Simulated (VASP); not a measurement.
The system is SbSe2.

```
CELL_PARAMETERS angstrom
-2.26755 2.26755 7.88421
2.26755 -2.26755 7.88421
2.26755 2.26755 -7.88421
ATOMIC_POSITIONS crystal
Sb 0.00000 0.00000 0.00000
Sb 0.75000 0.25000 0.50000
Se 0.41650 0.41650 0.00000
Se 0.16650 0.66650 0.50000
Se 0.33350 0.83350 0.50000
Se 0.58350 0.58350 0.00000
```

| Property | Result |
| --- | --- |
| Program | VASP 6.6.1 |
| Task | relaxation of cell and atoms |
| Functional | PBE |
| Potentials or basis | VASP PAW PBE potentials, release 64 (Sb, Se) |
| Cutoff | 500 eV |
| k mesh | 6 × 6 × 6 |
| Occupations | gaussian, width 0.1 eV |
| Spin | no spin polarisation |

At the start: pressure -0.5 GPa; volume 27.03 Å³/atom.

Q: How do energy, volume and symmetry change on relaxing?

A: Over 34 steps the energy falls by 480.6 meV/atom and the volume is 25.36 Å³/atom (-6.2 %); space group I4_1/amd (No. 141, to 0.1 Å) before and after.

Step by step:
```csv
step,energy change (eV),largest force (eV/Å),pressure (GPa),volume (Å³)
1,0.0000,0.5243,-0.55,162.16
2,-0.1236,0.3364,-0.06,159.96
3,-0.2119,0.0762,1.12,156.90
4,-0.2170,0.2608,1.73,155.70
5,-0.3022,0.4582,0.26,160.22
6,-0.4834,0.8039,-2.95,172.50
7,-0.2955,0.6935,-5.80,194.93
8,-0.5060,0.8876,-4.06,178.82
9,-0.5255,0.9045,-4.19,179.44
10,-0.5775,0.9249,-4.55,181.23
11,-0.6389,0.8740,-5.03,184.52
12,-0.7129,0.9082,-4.86,182.98
13,-0.9227,1.0156,-4.29,178.38
14,-1.2861,1.2514,-2.85,169.25
15,-1.7450,1.7795,1.53,151.38
16,-0.3712,0.9189,21.48,117.41
17,-1.8119,1.8256,3.39,145.73
18,-2.0276,1.3530,2.84,144.32
19,-2.1578,0.7473,2.65,142.32
20,-2.1608,0.6342,2.68,141.91
21,-2.2341,0.6146,1.28,144.81
22,-2.3007,0.5697,-2.24,153.68
23,-2.3042,0.5725,-1.69,152.07
24,-2.3789,0.6226,-1.58,151.58
25,-2.5704,0.6462,-0.95,149.91
26,-2.5977,0.5447,1.39,145.65
27,-2.6468,0.6430,0.13,147.65
28,-2.7599,0.4304,0.50,147.41
29,-2.8109,0.2922,2.54,146.84
30,-2.8363,0.0738,1.50,147.08
31,-2.8375,0.0199,1.66,147.04
32,-2.8755,0.0628,-0.68,153.50
33,-2.8762,0.0562,-0.42,152.71
34,-2.8838,0.0106,-0.02,152.18
```

Final structure:
```xyz
6
Lattice="-1.8784 1.8784 10.7822 1.8784 -1.8784 10.7822 1.8784 1.8784 -10.7822" Properties=species:S:1:pos:R:3 pbc="T T T"
Sb    0.0000    0.0000    0.0000
Sb    0.0000    1.8784    5.3911
Se    0.0000    0.0000    9.2831
Se    1.8784    0.0000    3.8920
Se    1.8784    0.0000    6.8902
Se    0.0000    0.0000   12.2814
```

Caveat: a cell axis changed by over 15 % at a fixed basis, so the end point is rough.

Timing: the PBE cell relaxation behind this (6 atoms in its input) took 30 min of wall time on 8 MPI ranks of Intel Xeon Platinum 8375C (Ice Lake). Launch command: `mpirun -np 8 vasp_std > vasp.out`. The host was shared with other jobs, which can slow a run.
